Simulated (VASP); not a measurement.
# In4Sb3As (P-4m2) in VASP: a series of runs, part 2 of 2

VASP 6.6.1. The steps go on from the part before.

**3. Single point, PBE**

This run uses another cell than the first one, of 34.71 Å³/atom.

Contents of INCAR:

```
SYSTEM = In4Sb3As
ALGO = Normal
EDIFF = 1E-6
ENCUT = 520
GGA = PE
ISIF = 2
ISMEAR = 0
LASPH = .TRUE.
LCHARG = .FALSE.
LREAL = .FALSE.
LWAVE = .FALSE.
NBANDS = 46
NELM = 100
PREC = Accurate
SIGMA = 0.1
```

Contents of KPOINTS:

```
k-points
0
G
  8 8 4
  0 0 0
```

Contents of POSCAR:

```
In4Sb3As
1.0
    4.6166896368      0.0000000000      0.0000000000
    0.0000000000      4.6166896368      0.0000000000
    0.0000000000      0.0000000000     13.0296057882
In Sb As
4 3 1
Direct
    0.5000000000      0.0000000000      0.8873084040
    0.0000000000      0.5000000000      0.1126915960
    0.5000000000      0.0000000000      0.3706841780
    0.0000000000      0.5000000000      0.6293158220
    0.0000000000      0.0000000000      0.2417659283
    0.5000000000      0.5000000000      0.5000000000
    0.0000000000      0.0000000000      0.7582340717
    0.5000000000      0.5000000000      0.0000000000
```

Potentials or basis: VASP PAW PBE potentials, release 64 (In_d, Sb, As).

Started as:

```console
> cat potpaw_PBE.64/In_d/POTCAR potpaw_PBE.64/Sb/POTCAR potpaw_PBE.64/As/POTCAR > POTCAR
> mpirun -np 1 vasp_std > vasp.out
```

OUTCAR:

```text
SYSTEM = In4Sb3As
   EDIFF = 1E-6
   ENCUT = 520
   GGA = PE
   ISIF = 2
   ISMEAR = 0
   LASPH = .TRUE.
   LREAL = .FALSE.
   NELM = 100
   PREC = Accurate

 ion  position               nearest neighbor table
   1  0.500  0.000  0.887-   8 2.74   8 2.74   7 2.86   7 2.86
   2  0.000  0.500  0.113-   8 2.74   8 2.74   5 2.86   5 2.86
   3  0.500  0.000  0.371-   5 2.85   5 2.85   6 2.86   6 2.86
   4  0.000  0.500  0.629-   7 2.85   7 2.85   6 2.86   6 2.86
   5  0.000  0.000  0.242-   3 2.85   3 2.85   2 2.86   2 2.86
   6  0.500  0.500  0.500-   3 2.86   4 2.86   3 2.86   4 2.86
   7  0.000  0.000  0.758-   4 2.85   4 2.85   1 2.86   1 2.86
   8  0.500  0.500  0.000-   1 2.74   2 2.74   1 2.74   2 2.74

  LATTYP: Found a simple tetragonal cell.
 ALAT       =     4.6166896368
 C/A-ratio  =     2.8222832404

  Lattice vectors:

 A1 = (   4.6166896368,   0.0000000000,   0.0000000000)
 A2 = (   0.0000000000,   4.6166896368,   0.0000000000)
 A3 = (   0.0000000000,   0.0000000000,  13.0296057882)

Analysis of symmetry for initial positions (statically):
=====================================================================
 Subroutine PRICEL returns:
[... 185 lines left out ...]

 val. band max:        4.3143640933   @ k =   0.0000   0.0000   0.0000
 cond. band min:       4.5608145912   @ k =   0.5000   0.0000   0.0000
 fundamental gap:      0.2464504979
 Fermi energy:         4.3600506837

 k-point     1 :       0.0000    0.0000    0.0000
  band No.  band energies     occupation
      1     -10.2432      2.00000
      2     -10.1836      2.00000
      3     -10.1813      2.00000
      4     -10.1651      2.00000
      5     -10.1651      2.00000
      6     -10.1471      2.00000
[... 1165 lines left out ...]
     45       8.7201      0.00000
     46       8.7326      0.00000

 [... further k-points ...]
[... 5 lines left out ...]
  --------------------------------------------------------------------------------------
  -------------------------------------------------------------------------------------
  Total       -0.0279901     -0.0279901     -0.0026450      0.0000000      0.0000000      0.0000000
  in kB       -0.1614815     -0.1614815     -0.0152597      0.0000000      0.0000000      0.0000000
  external PRESSURE =      -0.1127409 kB  Pullay stress =       0.0000000 kB

 VOLUME and BASIS-vectors are now :
 -----------------------------------------------------------------------------
  energy-cutoff  :      520.00
  volume of cell :      277.71
      direct lattice vectors                 reciprocal lattice vectors
     4.616689637  0.000000000  0.000000000     0.216605420  0.000000000  0.000000000
     0.000000000  4.616689637  0.000000000     0.000000000  0.216605420  0.000000000
     0.000000000  0.000000000 13.029605788     0.000000000  0.000000000  0.076748293

 POSITION                                       TOTAL-FORCE (eV/Angst)
 -----------------------------------------------------------------------------------
      2.30834      0.00000     11.56128        -0.000000     -0.000000     -0.005380
      0.00000      2.30834      1.46833         0.000000      0.000000      0.005380
      2.30834      0.00000      4.82987        -0.000000     -0.000000      0.001533
      0.00000      2.30834      8.19974         0.000000      0.000000     -0.001533
      0.00000      0.00000      3.15011         0.000000      0.000000      0.000350
      2.30834      2.30834      6.51480         0.000000     -0.000000      0.000000
      0.00000      0.00000      9.87949         0.000000      0.000000     -0.000350
      2.30834      2.30834      0.00000         0.000000      0.000000      0.000000
 -----------------------------------------------------------------------------------
    total drift:                                0.000000     -0.000000      0.000000

  FREE ENERGIE OF THE ION-ELECTRON SYSTEM (eV)
  ---------------------------------------------------
  free  energy   TOTEN  =       -28.4621502238 eV

  energy  without entropy=      -28.4612762594  energy(sigma->0) =      -28.46171324
```

OSZICAR:

```text
N       E                     dE             d eps       ncg     rms          rms(c)
DAV:   1     0.661483995357E+03    0.66148E+03   -0.30804E+04  4148   0.161E+03
DAV:   2     0.513117271180E+02   -0.61017E+03   -0.59615E+03  4172   0.414E+02
DAV:   3    -0.248174514735E+02   -0.76129E+02   -0.74444E+02  4892   0.168E+02
DAV:   4    -0.288457653295E+02   -0.40283E+01   -0.40088E+01  5046   0.398E+01
DAV:   5    -0.290110447259E+02   -0.16528E+00   -0.16524E+00  5466   0.793E+00    0.799E+00
DAV:   6    -0.284894918752E+02    0.52155E+00   -0.10157E+00  5720   0.869E+00    0.457E+00
DAV:   7    -0.284636288561E+02    0.25863E-01   -0.65280E-01  5962   0.402E+00    0.105E+00
DAV:   8    -0.284578180437E+02    0.58108E-02   -0.79326E-02  5476   0.227E+00    0.677E-01
DAV:   9    -0.284604100852E+02   -0.25920E-02   -0.11756E-02  5240   0.451E-01    0.395E-01
DAV:  10    -0.284617322754E+02   -0.13222E-02   -0.27383E-03  5002   0.324E-01    0.112E-01
DAV:  11    -0.284620849320E+02   -0.35266E-03   -0.65504E-04  4700   0.122E-01    0.338E-02
DAV:  12    -0.284621331037E+02   -0.48172E-04   -0.10558E-04  5824   0.548E-02    0.205E-02
DAV:  13    -0.284621487187E+02   -0.15615E-04   -0.42703E-05  4494   0.312E-02    0.163E-02
DAV:  14    -0.284621500958E+02   -0.13770E-05   -0.22281E-06  3650   0.811E-03    0.270E-03
DAV:  15    -0.284621502238E+02   -0.12799E-06   -0.86247E-07  3238   0.420E-03
   1 F= -.28462150E+02 E0= -.28461713E+02  d E =-.873964E-03
```

stdout:

```text
POSCAR found type information on POSCAR InSbAs
 POSCAR found :  3 types and       8 ions
 scaLAPACK will be used
 LDA part: xc-table for (Slater+PW92), standard interpolation
 POSCAR, INCAR and KPOINTS ok, starting setup
 FFT: planning ... GRIDC
 FFT: planning ... GRID_SOFT
 FFT: planning ... GRID
 WAVECAR not read
 entering main loop
```

Run time: 4.7 min. Hardware: 1 thread of Intel Xeon Platinum 8559C (Emerald Rapids), shared host; peak memory 0.67 GiB.

Results:

| Quantity | Value |
| --- | --- |
| Free energy | -28.4622 eV |
| Pressure | 0.0 GPa |
| Largest force | 0.005 eV/Å |
| Band gap on the k mesh | zero (filled and empty bands touch) |

Forces in eV/Å, atoms in the order of the input:
```
In   0.000  0.000 -0.005
In   0.000  0.000  0.005
In   0.000  0.000  0.002
In   0.000  0.000 -0.002
Sb   0.000  0.000  0.000
Sb   0.000  0.000  0.000
Sb   0.000  0.000  0.000
As   0.000  0.000  0.000
```

Levels at points of the mesh, in eV from the Fermi level:
```csv
k point,band 33,band 34,band 35,band 36,band 37,band 38,band 39,band 40
"(0.00, 0.00, 0.00)",-1.21,-0.71,-0.09,-0.05,-0.05,1.30,1.44,1.64
"(0.50, 0.00, 0.00)",-0.98,-0.87,-0.85,-0.81,0.20,0.59,1.79,2.11
"(0.50, 0.50, 0.00)",-2.16,-2.12,-2.12,-2.07,1.37,1.42,1.42,1.48
"(0.00, 0.00, 0.50)",-0.65,-0.65,-0.42,-0.42,1.10,1.12,1.42,1.48
"(0.50, 0.00, 0.50)",-1.50,-0.85,-0.85,-0.84,0.93,1.38,1.44,1.54
"(0.50, 0.50, 0.50)",-2.40,-2.40,-2.33,-2.29,2.07,2.07,2.15,2.17
```

Caveat: semilocal functionals underestimate gaps, and a narrow one can read as zero; spin-orbit coupling is left out, which moves the levels of the heavy elements.

The gap in the log of VASP goes by the Fermi energy; the results here count the filled bands.